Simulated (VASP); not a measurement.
Set up this calculation in VASP 6.6.1, as the native input.

```yaml
Task: single point
Functional: PBE
Potentials_or_basis: VASP PAW PBE potentials, release 64 (K_sv, Br)
Cutoff: 520 eV
k_mesh: 6 × 6 × 4
Occupations: gaussian, width 0.01 eV
Spin: non-collinear spin, zero start, spin-orbit coupling
Starting_moments: "[[0.0, 0.0, 0.0], [0.0, 0.0, 0.0], [0.0, 0.0, 0.0], [0.0, 0.0, 0.0]] μB"
Dipole_correction: no
Further_INCAR_settings: ALGO = Normal; EDIFF = 1e-06; NBANDS = 46
```

The structure of KBr lies in POSCAR:

```
KBr
1.0
    5.6185806599      0.0000000000      0.0000000000
   -2.8092903300      4.8658335847      0.0000000000
    0.0000000000      0.0000000000      6.5538331369
K Br
2 2
Direct
    0.3333333333      0.6666666667     -0.0625000000
    0.6666666667      0.3333333333      0.4375000000
    0.3333333333      0.6666666667      0.4375000000
    0.6666666667      0.3333333333      0.9375000000
```

The input as run:

INCAR

```
ALGO     = Normal         # electronic algorithm
EDIFF    = 1E-6           # SCF threshold, eV
ENCUT    = 520            # plane-wave cutoff, eV
GGA      = PE             # functional
GGA_COMPAT= F            
ISIF     = 2              # what is computed and relaxed
ISMEAR   = 0              # smearing method
LASPH    = T              # aspherical terms in the spheres
LCHARG   = F              # write CHGCAR
LNONCOLLINEAR= T              # non-collinear magnetism
LORBIT   = 11             # projections on sites
LORBMOM  = T            
LREAL    = F              # projectors in reciprocal space
LSORBIT  = T              # spin-orbit coupling
LWAVE    = F              # write WAVECAR
MAGMOM   = 0 0 0 0 0 0 0 0 0 0 0 0 # initial moments
NBANDS   = 46             # bands
NELM     = 150            # most SCF steps
PREC     = Accurate       # precision mode
SIGMA    = 0.01           # smearing width, eV
```

KPOINTS

```
k-points
0
Gamma
  6 6 4
```

Potentials or basis: VASP PAW PBE potentials, release 64 (K_sv, Br).

The run is started by

```bash
$ cat potpaw_PBE.64/K_sv/POTCAR potpaw_PBE.64/Br/POTCAR > POTCAR
$ mpirun -np 1 vasp_ncl > vasp.out
```

It gave:

```
Pressure                                              : 0.4 GPa
Net moment                                            : 0.00 μB per cell
Valence electrons inside the program's atomic spheres : K 7.56; Br 4.90
```

Caveat: the structure was generated, so it needn't be the stable form of KBr.

It took 8.1 min on 1 thread of Intel Xeon 6975P-C, with other jobs on the host, peak memory 0.76 GiB.
